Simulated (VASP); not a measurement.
ScB: single point with PBE

The system is ScB, a sheet with vacuum.

```
Sc B
1.0
     3.35479    0.00000    0.00000
     0.00000    3.35479    0.00000
     0.00000    0.00000   23.80000
Sc B
1 1
Cartesian
  0.0000 0.0000 7.0000
  1.6774 1.6774 7.0000
```

The cell was generated, and may not be a known phase.

* Program: VASP 6.6.1
* Task: single point
* Functional: PBE
* Potentials or basis: VASP PAW PBE potentials, release 64 (Sc_sv, B)
* Cutoff: 420 eV
* k mesh: 16 × 16 × 1
* Occupations: gaussian, width 0.1 eV
* Spin: no spin polarisation

```yaml
Band_gap_on_the_k_mesh: zero (bands 7 and 8 overlap by 1.07 eV)
```

Levels at points of the mesh, in eV from the Fermi level:
| k point | band 3 | band 4 | band 5 | band 6 | band 7 | band 8 | band 9 | band 10 | band 11 | band 12 |
| --- | --- | --- | --- | --- | --- | --- | --- | --- | --- | --- |
| (0.00, 0.00, 0.00) | -27.36 | -27.36 | -6.60 | -0.42 | 0.85 | 1.40 | 3.06 | 3.06 | 3.12 | 3.12 |
| (0.50, 0.00, 0.00) | -27.55 | -27.34 | -4.36 | -2.47 | -0.50 | -0.22 | 2.38 | 3.33 | 4.49 | 4.56 |
| (0.50, 0.50, 0.00) | -27.52 | -27.52 | -4.84 | 0.02 | 0.02 | 1.70 | 1.70 | 2.42 | 2.90 | 4.58 |

Run time: 2.7 min on 1 thread of Intel Xeon 8481C (shared host), peak memory 0.36 GiB.
